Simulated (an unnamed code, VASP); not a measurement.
**Mn: VASP beside the unnamed code**

INCAR

```
PREC = Accurate ; ENCUT = 500
EDIFF = 1E-6 ; ISMEAR = -1
SIGMA = 0.05 ; LREAL = F
LASPH = T ; NELM = 200
ALGO = Normal ; ISIF = 2
LWAVE = F ; LCHARG = F
ISPIN = 2 ; MAGMOM = 0.597
LORBIT = 11 ; LMAXMIX = 4
GGA = RP ; NBANDS = 16
GGA_COMPAT = F
```

The input KPOINTS:

```
regular mesh
0
Gamma
  15 15 15
```

Contents of POSCAR:

```
Mn
1.0
    2.3092310020      0.0000000000      0.0000000000
    0.0000000000      2.3092310020      0.0000000000
    0.0000000000      0.0000000000      2.3092310020
Mn
1
Direct
    0.0000000000      0.0000000000      0.0000000000
```

Input for the unnamed code:

```yaml
crystal:
  lattice:
    - [2.309231002, 0.0, 0.0]
    - [0.0, 2.309231002, 0.0]
    - [0.0, 0.0, 2.309231002]
  atoms:
    - { symbol: Mn, position: [0.0, 0.0, 0.0], spin: 0.597 }
hamiltonian:
  xc: rpbe
  pseudopotentials:
    kind: paw
    paw:
      Mn: "pseudopotentials/Mn.paw"
basis:
  ecutwfc: 420
  fft_grid_basis: typed
kpoints:
  mp_grid: { grid: [15, 15, 15], shift: [0, 0, 0] }
magnetization:
  spin_polarized: true
scf:
  occupations: { method: fermi_dirac, width: 0.05 }
  lower_state_search: "off"
output:
  stress: true
```

Alike in both runs: task single point; functional RPBE; k mesh 15 × 15 × 15; occupations fermi-dirac, width 0.05 eV; collinear spin.

|  | VASP | unnamed code |
| --- | --- | --- |
| version | VASP 6.6.1 | unnamed code |
| potentials or method | VASP PAW PBE potentials, release 64 (Mn_pv) | plane waves (420 eV) with PAW, scalar-relativistic |
| plane-wave cutoff (eV) | 500 | 420 |
| valence electrons in the cell | 13 | 15 |

```tsv
	VASP	unnamed code	unnamed code less VASP
pressure (GPa)	0.1	0.0	-0.07
net moment per atom (μB)	0.64	0.64	-0.005
size of the moment on the site where the two differ most (μB)	0.64	0.62	-0.022
```

VASP's potentials were made for PBE, not for RPBE. Site moments also hang on the region over which each program counts them. VASP's potentials hold 13 valence electrons a cell and the unnamed code's 15, so a difference there can come from the potentials and not from the codes.

Time and hardware:

|  | VASP | unnamed code |
| --- | --- | --- |
| wall time | not given | 3.2 s |
| run on | 1 core | 2 threads |
| processor | Intel Xeon 8481C | Arm Neoverse V1 |
| launch command | `mpirun -np 1 vasp_std > vasp.out` | not recorded |

Each run was timed once on a shared host, so it is rough. A run may also have computed things that aren't shown. The unnamed code was a development build. These times show the scale of the cost.
